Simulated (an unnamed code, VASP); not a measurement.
# Two plane-wave programs on MoS

```
Mo S
1.0
     3.00559    0.00000    0.00000
     0.00000    3.00559    0.00000
     0.00000    0.00000    6.01118
Mo S
2 2
Direct
  0.00000 0.00000 0.00000
  0.00000 0.00000 0.50000
  0.50000 0.50000 0.25000
  0.50000 0.50000 0.75000
```

Alike in both runs: task single point; functional PBE; k mesh 14 × 14 × 7; occupations gaussian, width 0.1 eV; collinear spin.

```csv
,VASP,unnamed code
version,VASP 6.6.1,unnamed code
potentials or method,"VASP PAW PBE potentials, release 64 (Mo_sv, S)","scalar-relativistic, plane waves, PAW"
plane-wave cutoff (eV),520,420
valence electrons in the cell,40,40
```

```csv
,VASP,unnamed code,unnamed code less VASP
gap on the k mesh at the Fermi level (eV),none,none,-
pressure (GPa),0.2,0.0,-0.19
net moment per atom (μB),0.00,0.00,0.000
```

A gap of «none» marks a metal or a gap that the smearing closes. The unnamed code's warnings: seeded moment not kept.

How long it took:

- unnamed code: 16 s of wall time on 1 thread of an AMD EPYC 9R45 (Zen 5), started by `dft run input.yaml --threads 1 --pin off --max-ram 2560MiB --backend cpu --events-out ev --progress --plain --runs-dir out`.

Each run was timed once on a host shared with other jobs, which can slow it. A time includes anything else that the run computed. The unnamed code was a development build.
